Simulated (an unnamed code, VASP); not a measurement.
## Two plane-wave programs on Hf3As4

```
Hf As
1.0
     5.86809    0.00000    0.00000
     0.00000    5.86809    0.00000
     0.00000    0.00000    5.86809
Hf As
3 4
Direct
  0.00000 0.00000 0.50000
  0.00000 0.50000 0.00000
  0.50000 0.00000 0.00000
  0.26539 0.26539 0.26539
  0.26539 0.73461 0.73461
  0.73461 0.26539 0.73461
  0.73461 0.73461 0.26539
```

Change from the starting cell: ordered vacancies on the cation sites of zinc blende (P-43m, No. 215).

Alike in both runs: functional PBE; k mesh 6 × 6 × 6; occupations gaussian, width 0.02 eV; no spin polarisation.

The unnamed code relaxed the structure, and its values are those at the end. VASP's run is a single point on that final structure, the one shown.

```csv
,VASP,unnamed code
version,VASP 6.6.1,unnamed code
potentials or method,"VASP PAW PBE potentials, release 64 (Hf_pv, As)","scalar-relativistic, plane waves, PAW"
plane-wave cutoff (eV),520,420
valence electrons in the cell,50,138
```

|  | VASP | unnamed code | unnamed code less VASP |
| --- | --- | --- | --- |
| gap on the k mesh at the Fermi level (eV) | 1.06 | 1.07 | +0.005 |
| least direct gap on the mesh (eV) | 1.06 | 1.07 | +0.005 |
| pressure (GPa) | -0.2 | 0.0 | +0.12 |
| rms of the force components (eV/Å) | 0.006 | 0.001 | -0.0051 |

VASP's potentials hold 50 valence electrons a cell and the unnamed code's 138, so a difference there can come from the potentials and not from the codes.

Neither program's run includes spin-orbit coupling.

Time and hardware:

- unnamed code: 88 s of wall time on 1 thread of an Arm Neoverse V1, started by `dft run input.yaml --threads 1 --pin off --max-ram 2048MiB --backend cpu --events-out ev --progress --plain --runs-dir out`.

Each run was timed once on a shared host, so it is rough. The unnamed code's time covers its whole relaxation, of 2 steps. The unnamed code was a development build. These times show the scale of the cost.
